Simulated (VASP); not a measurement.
Write the native input for VASP 6.6.1 that does the following.

- Task: single point
- Functional: PBE
- Potentials or basis: VASP PAW PBE potentials, release 64 (Pb_d, F)
- Cutoff: 600 eV
- k mesh: 4 × 4 × 4
- Occupations: gaussian, width 0.1 eV
- Spin: no spin polarisation
- Dipole correction: no
- Further INCAR settings: ALGO = Normal; EDIFF = 1e-06; NBANDS = 21

The structure of PbF2 lies in POSCAR:

```
PbF2
1.0
   -0.0433526575      2.9204045692      3.0227713936
    2.9400141536     -0.0214503618      3.0008690978
    2.9339035357      2.8923916556     -0.0153397439
Pb F
1 2
Direct
    0.0000000000      0.0000000000      0.0000000000
    0.7500000000      0.7500000000      0.7500000000
    0.2500000000      0.2500000000      0.2500000000
```

The input as run:

INCAR

```
SYSTEM = PbF2
PREC = Accurate
ENCUT = 600
EDIFF = 1E-6
ISMEAR = 0
SIGMA = 0.1
LREAL = .False.
LASPH = .True.
NELM = 120
ALGO = Normal
ISIF = 2
LWAVE = .False.
LCHARG = .False.
GGA = PE
NBANDS = 21
GGA_COMPAT = .False.
```

KPOINTS

```
regular mesh
0
Gamma
  4 4 4
  0 0 0
```

Potentials or basis: VASP PAW PBE potentials, release 64 (Pb_d, F).

Command:

```bash
$ cat potpaw_PBE.64/Pb_d/POTCAR potpaw_PBE.64/F/POTCAR > POTCAR
$ mpirun -np 1 vasp_std > vasp.out
```

Results of the run:

```
Pressure               : 2.4 GPa
Largest force          : 0.061 eV/Å
Band gap on the k mesh : 4.32 eV (least direct gap 4.52 eV)
```

Caveat: the k points lie up to 0.46 Å⁻¹ apart; spin-orbit coupling is left out, which moves the levels of the heavy elements.

Run time: 69 s on 1 thread of Intel Xeon 8259CL (shared host), peak memory 0.22 GiB.
